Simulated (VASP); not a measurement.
# Rh (Fm-3m) in VASP: single point with LDA

Aim: the single point of Rh with LDA.

All numbers are computed with VASP 6.6.1; they aren't measurements. Logs are shortened: lines on timing, memory, paths and dates and some standing lists are left out, and cuts for length are marked.

**1. The cell of the first run**

The structure is cubic, space group Fm-3m (No. 225). Conventional cell: a = 3.796 Å, b = 3.796 Å, c = 3.796 Å, α = 90.00°, β = 90.00°, γ = 90.00°. Rh (site symmetry m-3m) has 12 Rh at 2.68 Å within 3.5 Å.

**2. Single point, LDA, non-collinear spin, zero start, spin-orbit coupling**

Contents of INCAR:

```
SYSTEM = Rh
PREC = Accurate
ENCUT = 500
EDIFF = 1E-6
ISMEAR = 1
SIGMA = 0.15
LREAL = .False.
LASPH = .True.
NELM = 200
ALGO = Normal
ISIF = 2
LWAVE = .False.
LCHARG = .False.
MAGMOM = 0 0 0
LORBIT = 11
LSORBIT = .True.
GGA_COMPAT = .False.
LORBMOM = .True.
LMAXMIX = 4
GGA = CA
NBANDS = 26
```

Contents of KPOINTS:

```
Automatic mesh
0
Gamma
  14 14 14
  0 0 0
```

Contents of POSCAR:

```
Rh
1.0
    0.0000000000      1.8978500000      1.8978500000
    1.8978500000      0.0000000000      1.8978500000
    1.8978500000      1.8978500000      0.0000000000
Rh
1
Direct
    0.0000000000      0.0000000000      0.0000000000
```

Potentials or basis: VASP PAW LDA potentials, release 64 (Rh_pv).

Command:

```
$ cat potpaw_LDA.64/Rh_pv/POTCAR > POTCAR
$ mpirun -np 1 vasp_ncl > vasp.out
```

OUTCAR:

```text
SYSTEM = Rh
   PREC = Accurate
   ENCUT = 500
   EDIFF = 1E-6
   ISMEAR = 1
   LREAL = .False.
   LASPH = .True.
   NELM = 200
   ISIF = 2
   LORBIT = 11
   LSORBIT = .True.
   GGA = CA

 ion  position               nearest neighbor table
   1  0.000  0.000  0.000-

  LATTYP: Found a face centered cubic cell.
 ALAT       =     3.7957000000

  Lattice vectors:

 A1 = (   0.0000000000,   1.8978500000,   1.8978500000)
 A2 = (   1.8978500000,   0.0000000000,   1.8978500000)
 A3 = (   1.8978500000,   1.8978500000,   0.0000000000)

Analysis of symmetry for initial positions (statically):
=====================================================================
 Subroutine PRICEL returns:
 Original cell was already a primitive cell.

 Routine SETGRP: Setting up the symmetry group for a
 face centered cubic supercell.

 Subroutine GETGRP returns: Found 48 space group operations
 (whereof 48 operations were pure point group operations)
 out of a pool of 48 trial point group operations.

The static configuration has the point symmetry O_h .

Analysis of symmetry for dynamics (positions and initial velocities):
=====================================================================
 Subroutine PRICEL returns:
 Original cell was already a primitive cell.

 Routine SETGRP: Setting up the symmetry group for a
 face centered cubic supercell.

 Subroutine GETGRP returns: Found 48 space group operations
 (whereof 48 operations were pure point group operations)
 out of a pool of 48 trial point group operations.

The dynamic configuration has the point symmetry O_h .

Analysis of structural, dynamic, and magnetic symmetry:
=====================================================================
 Subroutine PRICEL returns:
 Original cell was already a primitive cell.

 Routine SETGRP: Setting up the symmetry group for a
 face centered cubic supercell.

 Subroutine GETGRP returns: Found 48 space group operations
 (whereof 48 operations were pure point group operations)
 out of a pool of 48 trial point group operations.

The overall configuration has the point symmetry O_h .

 Subroutine INISYM returns: Found 48 space group operations
 (whereof 48 operations are pure point group operations),
 and found     1 'primitive' translations

----------------------------------------------------------------------------------------

                                     Primitive cell

  volume of cell :      13.6715

  direct lattice vectors                    reciprocal lattice vectors
     0.000000000  1.897850000  1.897850000    -0.263456016  0.263456016  0.263456016
     1.897850000  0.000000000  1.897850000     0.263456016 -0.263456016  0.263456016
     1.897850000  1.897850000  0.000000000     0.263456016  0.263456016 -0.263456016

  length of vectors
     2.683965209  2.683965209  2.683965209     0.456319205  0.456319205  0.456319205

  position of ions in fractional coordinates (direct lattice)
     0.000000000  0.000000000  0.000000000

  ion indices of the primitive-cell ions
   primitive index   ion index
                 1           1

----------------------------------------------------------------------------------------

 KPOINTS: Automatic mesh

Automatic generation of k-mesh.
 Grid dimensions read from file:
 generate k-points for:   14   14   14

 Generating k-lattice:

  Cartesian coordinates                     Fractional coordinates (reciprocal lattice)
    -0.018818287  0.018818287  0.018818287     0.071428571  0.000000000  0.000000000
     0.018818287 -0.018818287  0.018818287     0.000000000  0.071428571  0.000000000
     0.018818287  0.018818287 -0.018818287     0.000000000  0.000000000  0.071428571

  Length of vectors
     0.032594229  0.032594229  0.032594229

  Shift w.r.t. Gamma in fractional coordinates (k-lattice)
     0.000000000  0.000000000  0.000000000

 Subroutine IBZKPT returns following result:
[... 46 lines left out ...]
   LASPH  =      T    aspherical Exc in radial PAW
   ENCUT  =  500.0 eV  36.75 Ry    6.06 a.u.   4.89  4.89  4.89*2*pi/ulx,y,z
   NELM   =    200;   NELMIN=  2; NELMDL= -5     # of ELM steps
   EDIFF  = 0.1E-05   stopping-criterion for ELM
   LREAL  =      F    real-space projection
   EDIFFG = 0.1E-04   stopping-criterion for IOM
   NSW    =      0    number of steps for IOM
   IBRION =     -1    ionic relax: 0-MD 1-quasi-New 2-CG
   NFREE  =      0    steps in history (QN), initial steepest desc. (CG)
   ISIF   =      2    stress and relaxation
   ISYM   =      2    0-nonsym 1-usesym 2-fastsym
   POTIM  = 0.5000    time-step for ionic-motion
   TEBEG  =    0.0;   TEEND  =   0.0 temperature during run
   PSTRESS=    0.0 pullay stress
   NELECT =      15.0000    total number of electrons
   NUPDOWN=      -1.0000    fix difference up-down
   EMIN   =  10.00;   EMAX   =-10.00  energy-range for DOS
   EFERMI =   0.00;   METHOD = LEGACY
   ISMEAR =     1;   SIGMA  =   0.15  broadening in eV -4-tet -1-fermi 0-gaus
   EFERMI_NEDOS =   21; number of points for ismear=-14 and -15
   IALGO  =     38    algorithm
   IMIX   =      4    mixing-type and parameters
     AMIX     =   0.40;   BMIX     =  1.00
     AMIX_MAG =   1.60;   BMIX_MAG =  1.00
  volume/ion in A,a.u.               =      13.67        92.26
  Fermi-wavevector in a.u.,A,eV,Ry     =   1.688496  3.190795 38.790465  2.851019
  Thomas-Fermi vector in A             =   2.770792
   LORBIT       =     11    0 simple, 1 ext, 2 COOP (PROOUT), +10 PAW based schemes
   GGA     = CA    functional components
   LHFCALC =     F    Hartree Fock is set to
   AEXX    =    0.0000 exact exchange contribution
   IVDW    =     0    specifies the selected vdW correction
   LEPSILON=     F    determine dielectric tensor
   LRPA    =     F    only Hartree local field effects (RPA)
 Methfessel and Paxton  Order N= 1 SIGMA  =   0.15
  energy-cutoff  :      500.00
  volume of cell :       13.67
 maximum number of plane-waves:       712
   NGX =  9   NGY =  9   NGZ =  9

 number of electron      15.0000000 magnetization       0.0000000      0.0000000      0.0000000

 number of electron      15.0000007 magnetization      -0.0000000      0.0000000      0.0000000

 number of electron      15.0000007 magnetization       0.0000000     -0.0000000     -0.0000000

 Free energy of the ion-electron system (eV)
  ---------------------------------------------------
  ext. energy  EPLUGINS =         0.00000000
  ---------------------------------------------------
  free energy    TOTEN  =        -8.83216650 eV

  energy without entropy =       -8.83221636  energy(sigma->0) =       -8.83218312

 E-fermi :  11.7903     XC(G=0): -14.3865

 val. band max:       11.7804020364   @ k =  -0.2857   0.3571   0.0714
 cond. band min:      11.8184181185   @ k =   0.4286   0.2857   0.0714
 fundamental gap:      0.0380160822
 Fermi energy:        11.7903124225

 k-point     1 :       0.0000    0.0000    0.0000
  band No.  band energies     occupation
      1     -36.9684      1.00000
      2     -36.9684      1.00000
      3     -33.0752      1.00000
      4     -33.0752      1.00000
      5     -33.0752      1.00000
      6     -33.0752      1.00000
[... 685 lines left out ...]
     25      32.4376      0.00000
     26      32.4376      0.00000

 [... further k-points ...]

------------------------ aborting loop because EDIFF is reached ----------------------------------------

  FORCE on cell =-STRESS in cart. coord.  units (eV):
  Direction    XX          YY          ZZ          XY          YZ          ZX
  --------------------------------------------------------------------------------------
  -------------------------------------------------------------------------------------
  Total       -0.7332303     -0.7332303     -0.7332303      0.0000000      0.0000000      0.0000000
  in kB      -85.9281244    -85.9281244    -85.9281244      0.0000000      0.0000000      0.0000000
  external PRESSURE =     -85.9281244 kB  Pullay stress =       0.0000000 kB

 VOLUME and BASIS-vectors are now :
 -----------------------------------------------------------------------------
  energy-cutoff  :      500.00
  volume of cell :       13.67
      direct lattice vectors                 reciprocal lattice vectors
     0.000000000  1.897850000  1.897850000    -0.263456016  0.263456016  0.263456016
     1.897850000  0.000000000  1.897850000     0.263456016 -0.263456016  0.263456016
     1.897850000  1.897850000  0.000000000     0.263456016  0.263456016 -0.263456016

 POSITION                                       TOTAL-FORCE (eV/Angst)
 -----------------------------------------------------------------------------------
      0.00000      0.00000      0.00000         0.000000     -0.000000      0.000000
 -----------------------------------------------------------------------------------
    total drift:                                0.000000     -0.000000      0.000000

  FREE ENERGIE OF THE ION-ELECTRON SYSTEM (eV)
  ---------------------------------------------------
  free  energy   TOTEN  =        -8.8321664994 eV

  energy  without entropy=       -8.8322163573  energy(sigma->0) =       -8.83218312

 orbital moment (x)

 # of ion     p       d       tot
 ----------------------------------------
  1         0.000   0.000   0.000
 ----------------------------------------
            0.000   0.000   0.000

 orbital moment (y)

 # of ion     p       d       tot
 ----------------------------------------
  1         0.000  -0.000  -0.000
 ----------------------------------------
            0.000  -0.000  -0.000

 orbital moment (z)

 # of ion     p       d       tot
 ----------------------------------------
  1         0.000   0.000   0.000
 ----------------------------------------
            0.000   0.000   0.000

 Spin-Orbit-Coupling matrix elements

 Ion:    1  E_soc:     -0.3184945
 l=   1
     0.0000000    -0.0427940    -0.0427940
    -0.0427940     0.0000000    -0.0427940
    -0.0427940    -0.0427940     0.0000000
 l=   2
     0.0000000    -0.0017523     0.0000000    -0.0017523    -0.0085361
    -0.0017523     0.0000000    -0.0064021    -0.0017523    -0.0021340
     0.0000000    -0.0064021     0.0000000    -0.0064021     0.0000000
    -0.0017523    -0.0017523    -0.0064021     0.0000000    -0.0021340
    -0.0085361    -0.0021340     0.0000000    -0.0021340     0.0000000
 l=   3
     0.0000000     0.0000000     0.0000000     0.0000000     0.0000000     0.0000000     0.0000000
     0.0000000     0.0000000     0.0000000     0.0000000     0.0000000     0.0000000     0.0000000
     0.0000000     0.0000000     0.0000000     0.0000000     0.0000000     0.0000000     0.0000000
     0.0000000     0.0000000     0.0000000     0.0000000     0.0000000     0.0000000     0.0000000
     0.0000000     0.0000000     0.0000000     0.0000000     0.0000000     0.0000000     0.0000000
     0.0000000     0.0000000     0.0000000     0.0000000     0.0000000     0.0000000     0.0000000
     0.0000000     0.0000000     0.0000000     0.0000000     0.0000000     0.0000000     0.0000000

 total charge

# of ion       s       p       d       tot
------------------------------------------
    1        0.416   6.309   7.075  13.800

 magnetization (x)

# of ion       s       p       d       tot
------------------------------------------
    1        0.000  -0.000   0.000  -0.000

 magnetization (y)

# of ion       s       p       d       tot
------------------------------------------
    1        0.000  -0.000   0.000  -0.000

 magnetization (z)

# of ion       s       p       d       tot
------------------------------------------
    1       -0.000  -0.000   0.000  -0.000
```

Wall time 80 s (1 thread of Intel Xeon 8481C, shared host); peak memory 0.18 GiB.

What came out:

| Property | Result |
| --- | --- |
| Free energy | -8.8322 eV |
| Pressure | -8.6 GPa |
| Net moment | 0.00 μB per cell |
| Valence electrons inside the program's atomic spheres | Rh 13.80 |

Moments on the atoms (μB; x, y, z):
```
Rh  0.00 0.00 0.00
```

Caveat: the cell stands under tension.
